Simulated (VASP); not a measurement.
# WS2 in VASP: single point with PBEsol+D4

Aim: the single point of WS2 with PBEsol+D4.

Everything below comes from runs of VASP 6.6.1. Logs are shortened: lines on timing, memory, paths and dates and some standing lists are left out, and cuts for length are marked.

## 1. The cell of the first run

The cell holds a slab with vacuum, 12 atoms: a = 6.261 Å, b = 6.261 Å, c = 33.613 Å, α = 90.00°, β = 90.00°, γ = 120.00°.

## 2. Single point, PBEsol+D4

Contents of INCAR:

```
PREC = Accurate ; ENCUT = 400
EDIFF = 1E-6 ; ISMEAR = 0
SIGMA = 0.04 ; LREAL = F
LASPH = T ; NELM = 120
ALGO = Normal ; ISIF = 2
LWAVE = F ; LCHARG = F
LDIPOL = T ; IDIPOL = 3
DIPOL = 0.5 0.5 0.608 ; GGA = PS
IVDW = 13 ; NBANDS = 64
GGA_COMPAT = F ; NELMDL = -8
```

Contents of KPOINTS:

```
regular mesh
0
Gamma
  6 6 1
```

Contents of POSCAR:

```
WS2
1.0
    6.2614757761      0.0000000000      0.0000000000
   -3.1307378881      5.4225970873      0.0000000000
    0.0000000000      0.0000000000     33.6130334622
S W
8 4
Direct
    0.3213227553      0.4934858446      0.5592634494
    0.3333333333      1.0000000000      0.5618679694
    0.8398474887      0.4945035773      0.5592634494
    0.8388297560      1.0120105780      0.5592634494
    0.3394141060      0.5024413758      0.6547137658
    0.3333333333      1.0000000000      0.6564256914
    0.8308919575      0.5036393969      0.6547137658
    0.8296939365      0.9939192273      0.6547137658
    0.1697869590      0.6715222262      0.6093174527
    0.1684019339      0.1635463743      0.6093174527
    0.6666666667      0.6666666667      0.6066112117
    0.6618111071      0.1649313995      0.6093174527
```

Potentials or basis: VASP PAW PBE potentials, release 64 (S, W_sv).

The run is started by

```bash
cat potpaw_PBE.64/S/POTCAR potpaw_PBE.64/W_sv/POTCAR > POTCAR
mpirun -np 1 vasp_std > vasp.out
```

OUTCAR:

```text
PREC = Accurate
   ENCUT = 400
   EDIFF = 1E-6
   ISMEAR = 0
   LREAL = F
   LASPH = T
   NELM = 120
   ISIF = 2
   GGA = PS
   IVDW = 13
   NELMDL = -8

 ion  position               nearest neighbor table
   1  0.321  0.493  0.559-   9 2.46  10 2.46  11 2.46
   2  0.333  0.000  0.562-  10 2.39  12 2.39   9 2.39
   3  0.840  0.495  0.559-  12 2.46   9 2.46  11 2.46
   4  0.839  0.012  0.559-  10 2.46  12 2.46  11 2.46
   5  0.339  0.502  0.655-   9 2.39  10 2.39  11 2.40
   6  0.333  0.000  0.656-  10 2.38  12 2.38   9 2.38
   7  0.831  0.504  0.655-  12 2.39   9 2.39  11 2.40
   8  0.830  0.994  0.655-  10 2.39  12 2.39  11 2.40
   9  0.170  0.672  0.609-   6 2.38   5 2.39   7 2.39   2 2.39   1 2.46   3 2.46  10 3.09  12 3.09
                            11 3.13  11 3.14  12 3.18  10 3.18
  10  0.168  0.164  0.609-   6 2.38   8 2.39   5 2.39   2 2.39   4 2.46   1 2.46  12 3.09   9 3.09
                            11 3.13  11 3.14   9 3.18  12 3.18
  11  0.667  0.667  0.607-   8 2.40   7 2.40   5 2.40   4 2.46   1 2.46   3 2.46  10 3.13  12 3.13
                             9 3.13   9 3.14  10 3.14  12 3.14
  12  0.662  0.165  0.609-   6 2.38   7 2.39   8 2.39   2 2.39   3 2.46   4 2.46  10 3.09   9 3.09
                            11 3.13  11 3.14   9 3.18  10 3.18

  LATTYP: Found a hexagonal cell.
 ALAT       =     6.2614757761
 C/A-ratio  =     5.3682286196

  Lattice vectors:

 A1 = (   6.2614757761,   0.0000000000,   0.0000000000)
 A2 = (  -3.1307378881,   5.4225970873,   0.0000000000)
 A3 = (   0.0000000000,   0.0000000000,  33.6130334622)

Analysis of symmetry for initial positions (statically):
=====================================================================
 Subroutine PRICEL returns:
 Original cell was already a primitive cell.

 Routine SETGRP: Setting up the symmetry group for a
 hexagonal supercell.

 Subroutine GETGRP returns: Found  3 space group operations
 (whereof  1 operations were pure point group operations)
 out of a pool of 24 trial point group operations.

The static configuration has the point symmetry C_1 .
 The point group associated with its full space group is C_3 .

Analysis of symmetry for dynamics (positions and initial velocities):
=====================================================================
 Subroutine PRICEL returns:
 Original cell was already a primitive cell.

 Routine SETGRP: Setting up the symmetry group for a
 hexagonal supercell.

 Subroutine GETGRP returns: Found  3 space group operations
 (whereof  1 operations were pure point group operations)
 out of a pool of 24 trial point group operations.

The dynamic configuration has the point symmetry C_1 .
 The point group associated with its full space group is C_3 .

 Subroutine INISYM returns: Found  3 space group operations
 (whereof  1 operations are pure point group operations),
 and found     1 'primitive' translations

----------------------------------------------------------------------------------------

                                     Primitive cell

  volume of cell :    1141.2788

  direct lattice vectors                    reciprocal lattice vectors
     6.261475776  0.000000000  0.000000000     0.159706759  0.092206740  0.000000000
    -3.130737888  5.422597087  0.000000000     0.000000000  0.184413480  0.000000000
     0.000000000  0.000000000 33.613033462     0.000000000  0.000000000  0.029750365

  length of vectors
     6.261475776  6.261475776 33.613033462     0.184413480  0.184413480  0.029750365

  position of ions in fractional coordinates (direct lattice)
     0.321322755  0.493485845  0.559263449
     0.333333333  0.000000000  0.561867969
     0.839847489  0.494503577  0.559263449
     0.838829756  0.012010578  0.559263449
     0.339414106  0.502441376  0.654713766
     0.333333333  0.000000000  0.656425691
     0.830891958  0.503639397  0.654713766
     0.829693937  0.993919227  0.654713766
     0.169786959  0.671522226  0.609317453
     0.168401934  0.163546374  0.609317453
     0.666666667  0.666666667  0.606611212
     0.661811107  0.164931399  0.609317453

  ion indices of the primitive-cell ions
   primitive index   ion index
                 1           1
                 2           2
                 3           3
                 4           4
                 5           5
[... 24 lines left out ...]
     0.030735580  0.030735580  0.029750365

  Shift w.r.t. Gamma in fractional coordinates (k-lattice)
     0.000000000  0.000000000  0.000000000

 Subroutine IBZKPT returns following result:
 ===========================================

 Found      8 irreducible k-points:

 Following reciprocal coordinates:
            Coordinates               Weight
  0.000000  0.000000  0.000000      1.000000
  0.166667  0.000000  0.000000      6.000000
  0.333333  0.000000  0.000000      6.000000
  0.500000  0.000000  0.000000      3.000000
  0.166667  0.166667  0.000000      6.000000
  0.333333  0.166667  0.000000      6.000000
 -0.333333  0.500000  0.000000      6.000000
  0.333333  0.333333  0.000000      2.000000
   k-points           NKPTS =      8   k-points in BZ     NKDIM =      8   number of bands    NBANDS=     64
   number of dos      NEDOS =    301   number of ions     NIONS =     12
   total plane-waves  NPLWV = 395136
   dimension x,y,z NGX =    42 NGY =   42 NGZ =  224
   dimension x,y,z NGXF=    84 NGYF=   84 NGZF=  448
   ions per type =               8   4
   NGX,Y,Z   is equivalent  to a cutoff of  11.15, 11.15, 11.08 a.u.
   NGXF,Y,Z  is equivalent  to a cutoff of  22.30, 22.30, 22.16 a.u.
 SYSTEM =  unknown system
   PREC   = accura    normal or accurate (medium, high low for compatibility)
   ISTART =      0    job   : 0-new  1-cont  2-samecut
   ICHARG =      2    charge: 1-file 2-atom 10-const
   ISPIN  =      1    spin polarized calculation?
   LNONCOLLINEAR =      F non collinear calculations
   LSORBIT =      F    spin-orbit coupling
   LASPH  =      T    aspherical Exc in radial PAW
   ENCUT  =  400.0 eV  29.40 Ry    5.42 a.u.  10.21 10.21 54.81*2*pi/ulx,y,z
   NELM   =    120;   NELMIN=  2; NELMDL= -8     # of ELM steps
   EDIFF  = 0.1E-05   stopping-criterion for ELM
   LREAL  =      F    real-space projection
   EDIFFG = 0.1E-04   stopping-criterion for IOM
   NSW    =      0    number of steps for IOM
   IBRION =     -1    ionic relax: 0-MD 1-quasi-New 2-CG
   NFREE  =      0    steps in history (QN), initial steepest desc. (CG)
   ISIF   =      2    stress and relaxation
   ISYM   =      2    0-nonsym 1-usesym 2-fastsym
   POTIM  = 0.5000    time-step for ionic-motion
   TEBEG  =    0.0;   TEEND  =   0.0 temperature during run
   PSTRESS=    0.0 pullay stress
   NELECT =     104.0000    total number of electrons
   NUPDOWN=      -1.0000    fix difference up-down
   EMIN   =  10.00;   EMAX   =-10.00  energy-range for DOS
   EFERMI =   0.00;   METHOD = LEGACY
   ISMEAR =     0;   SIGMA  =   0.04  broadening in eV -4-tet -1-fermi 0-gaus
   EFERMI_NEDOS =   21; number of points for ismear=-14 and -15
   IALGO  =     38    algorithm
   IMIX   =      4    mixing-type and parameters
     AMIX     =   0.40;   BMIX     =  1.00
     AMIX_MAG =   1.60;   BMIX_MAG =  1.00
  volume/ion in A,a.u.               =      95.11       641.81
  Fermi-wavevector in a.u.,A,eV,Ry     =   0.736697  1.392155  7.384180  0.542722
  Thomas-Fermi vector in A             =   1.830199
   LORBIT       =      0    0 simple, 1 ext, 2 COOP (PROOUT), +10 PAW based schemes
   GGA     = PS    functional components
   LHFCALC =     F    Hartree Fock is set to
   AEXX    =    0.0000 exact exchange contribution
   IVDW    =    13    specifies the selected vdW correction
   LEPSILON=     F    determine dielectric tensor
   LRPA    =     F    only Hartree local field effects (RPA)
 non-spin polarized calculation
 Gauss-broadening in eV      SIGMA  =   0.04
  energy-cutoff  :      400.00
  volume of cell :     1141.28
 maximum number of plane-waves:     20802
 NGX is ok and might be reduce to    42
   NGX = 21   NGY = 21   NGZ =109

 dipolmoment           0.000000      0.000000     -0.001521 electrons x Angstroem

 number of electron     103.9999989 magnetization

 dipolmoment           0.000000      0.000000      0.007187 electrons x Angstroem

 Free energy of the ion-electron system (eV)
  ---------------------------------------------------
  ext. energy  EPLUGINS =         0.00000000
  ---------------------------------------------------
  free energy    TOTEN  =      -100.68312351 eV

  energy without entropy =     -100.68312351  energy(sigma->0) =     -100.68312351

 E-fermi :  -2.9936     XC(G=0):  -2.3621

 val. band max:       -3.3079819294   @ k =   0.3333   0.3333   0.0000
 cond. band min:      -1.5314847591   @ k =   0.3333   0.3333   0.0000
 fundamental gap:      1.7764971703
 Fermi energy:        -2.9936498931

 k-point     1 :       0.0000    0.0000    0.0000
  band No.  band energies     occupation
      1     -77.2876      2.00000
      2     -77.2476      2.00000
      3     -77.2334      2.00000
      4     -77.2334      2.00000
      5     -41.7312      2.00000
      6     -41.7095      2.00000
[... 525 lines left out ...]
     63      -0.1824      0.00000
     64       0.7044      0.00000

------------------------ aborting loop because EDIFF is reached ----------------------------------------

 vacuum level on the upper side and lower side of the slab       (xc-potential included)        -0.040        -0.076

  DFT-D4 for vdW energy calculation

  Edisp (eV):   -2.08994

  FORCE on cell =-STRESS in cart. coord.  units (eV):
  Direction    XX          YY          ZZ          XY          YZ          ZX
  --------------------------------------------------------------------------------------
  -------------------------------------------------------------------------------------
  Total      -2.14317    -2.14317    -7.39346    -0.00000     0.00000    -0.00000
  in kB      -3.00867    -3.00867   -10.37926    -0.00000     0.00000    -0.00000
  external pressure =       -5.47 kB  Pullay stress =        0.00 kB

 VOLUME and BASIS-vectors are now :
 -----------------------------------------------------------------------------
  energy-cutoff  :      400.00
  volume of cell :     1141.28
      direct lattice vectors                 reciprocal lattice vectors
     6.261475776  0.000000000  0.000000000     0.159706759  0.092206740  0.000000000
    -3.130737888  5.422597087  0.000000000     0.000000000  0.184413480  0.000000000
     0.000000000  0.000000000 33.613033462     0.000000000  0.000000000  0.029750365

 POSITION                                       TOTAL-FORCE (eV/Angst)
 -----------------------------------------------------------------------------------
      0.46698      2.67597     18.79854         0.513187      0.298090      1.420798
      2.08716      0.00000     18.88609         0.000000      0.000000      0.261169
      3.71052      2.68149     18.79854        -0.514747      0.295388      1.420798
      5.21471      0.06513     18.79854         0.001560     -0.593478      1.420798
      0.55222      2.72454     22.00692        -0.047684     -0.021404     -0.009344
      2.08716      0.00000     22.06446         0.000000      0.000000      0.167665
      3.62585      2.73103     22.00692         0.042378     -0.030594     -0.009344
      2.08341      5.38962     22.00692         0.005306      0.051998     -0.009344
     -1.03924      3.64139     20.48101        -0.057699     -0.879079     -1.312856
      0.54242      0.88685     20.48101        -0.732456      0.489508     -1.312856
      2.08716      3.61506     20.39004         0.000000      0.000000     -0.724628
      3.62756      0.89436     20.48101         0.790154      0.389571     -1.312856
 -----------------------------------------------------------------------------------
    total drift:                                0.000001     -0.000001     -0.000536

  FREE ENERGIE OF THE ION-ELECTRON SYSTEM (eV)
  ---------------------------------------------------
  free  energy   TOTEN  =      -102.7730666077 eV

  energy  without entropy=     -102.7730666077  energy(sigma->0) =     -102.77306661

 vacuum level on the upper side and lower side of the slab         2.290         2.253
```

Run time: 31 min. Hardware: 1 thread of Intel Xeon 8259CL, shared host; peak memory 0.87 GiB.

Results:

```yaml
Free_energy: -102.7731 eV
Largest_force: 1.581 eV/Å
Band_gap_on_the_k_mesh: 1.78 eV
Dispersion_energy_per_atom: -0.174 eV
```

Forces on the atoms (eV/Å):
```
S    0.513  0.298  1.421
S    0.000  0.000  0.261
S   -0.515  0.295  1.421
S    0.002 -0.593  1.421
S   -0.048 -0.021 -0.009
S    0.000  0.000  0.168
S    0.042 -0.031 -0.009
S    0.005  0.052 -0.009
W   -0.058 -0.879 -1.313
W   -0.732  0.490 -1.313
W    0.000  0.000 -0.725
W    0.790  0.390 -1.313
```

Caveat: the PAW data sets were made with another functional, which shifts forces and pressure a little; spin-orbit coupling is left out, which moves the levels of the heavy elements.
